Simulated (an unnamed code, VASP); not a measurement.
BaZrO3 in VASP and in the unnamed code

File POSCAR:

```
BaZrO3
1.0
    4.4142723633      0.0000000000      0.0000000000
    0.0000000000      4.4142723633      0.0000000000
    0.0000000000      0.0000000000      3.7521315088
Ba Zr O
1 1 3
Direct
    0.5000000000      0.5000000000      0.5000000000
    0.0000000000      0.0000000000      0.0000000000
    0.5000000000      0.0000000000      0.0000000000
    0.0000000000      0.5000000000      0.0000000000
    0.0000000000      0.0000000000      0.5000000000
```

Contents of INCAR.step1:

```
PREC     = Accurate       # precision mode
ENCUT    = 520            # plane-wave cutoff, eV
ISMEAR   = 0              # smearing method
SIGMA    = 0.05           # smearing width, eV
LREAL    = False          # projectors in reciprocal space
LASPH    = True           # aspherical terms in the spheres
NELM     = 60             # most SCF steps
NBANDS   = 28             # bands
GGA      = PE             # functional
ALGO     = Normal         # electronic algorithm
EDIFF    = 1E-4           # SCF threshold, eV
LWAVE    = True           # write WAVECAR
LCHARG   = False          # write CHGCAR
```

File INCAR.step2:

```
PREC     = Accurate       # precision mode
ENCUT    = 520            # plane-wave cutoff, eV
EDIFF    = 1E-7           # SCF threshold, eV
ISMEAR   = 0              # smearing method
SIGMA    = 0.05           # smearing width, eV
LREAL    = False          # projectors in reciprocal space
LASPH    = True           # aspherical terms in the spheres
NELM     = 60             # most SCF steps
ALGO     = Normal         # electronic algorithm
ISIF     = 2              # what is computed and relaxed
LWAVE    = False          # write WAVECAR
LCHARG   = False          # write CHGCAR
METAGGA  = R2SCAN         # meta-GGA
LMIXTAU  = True         
NBANDS   = 28             # bands
ISTART   = 1
```

KPOINTS

```
regular mesh
0
Gamma
  6 6 6
```

Input for the unnamed code:

```yaml
crystal:
  lattice:
    - [4.4142723633, 0.0, 0.0]
    - [0.0, 4.4142723633, 0.0]
    - [0.0, 0.0, 3.7521315088]
  atoms:
    - { symbol: Ba, position: [0.5, 0.5, 0.5] }
    - { symbol: Zr, position: [0.0, 0.0, 0.0] }
    - { symbol: O, position: [0.5, 0.0, 0.0] }
    - { symbol: O, position: [0.0, 0.5, 0.0] }
    - { symbol: O, position: [0.0, 0.0, 0.5] }
basis:
  ecutwfc: 500
kpoints:
  mp_grid: { grid: [6, 6, 6] }
hamiltonian:
  xc: r2scan
scf:
  occupations: { method: gaussian, width: 0.05 }
output:
  forces: true
  stress: true
  eigenvalues: true
```

Alike in both runs: task single point; functional r2SCAN; k mesh 6 × 6 × 6; occupations gaussian, width 0.05 eV; no spin polarisation.

|  | VASP | unnamed code |
| --- | --- | --- |
| version | VASP 6.6.1 | unnamed code |
| potentials or method | VASP PAW PBE potentials, release 64 (Ba_sv, Zr_sv, O) | scalar-relativistic, plane waves, PAW |
| plane-wave cutoff (eV) | 520 | 500 |
| valence electrons in the cell | 40 | 40 |

VASP gave:

* gap on the k mesh at the Fermi level (eV): 2.99
* least direct gap on the mesh (eV): 2.99
* pressure (GPa): 11.6
* traceless stress, the component that is largest in VASP (GPa): 37.07

Q: What did the unnamed code give for the same quantities?

A: gap on the k mesh at the Fermi level (eV): 3.04; least direct gap on the mesh (eV): 3.04; pressure (GPa): 10.4; traceless stress, the component that is largest in VASP (GPa): 36.35.

VASP's potentials were made for PBE, not for r2SCAN.

Spin-orbit coupling is off throughout.

How long it took:

- unnamed code: 12 s of wall time on 1 thread of a virtual AMD Turin (Zen 5), started by `dft run input.yaml --threads 1 --pin off --max-ram 2560MiB --backend cpu --events-out ev --progress --plain --runs-dir out`.

Each time is that of a single run on a shared host, so it is rough. A run may also have computed things that aren't shown. The unnamed code was a development build.
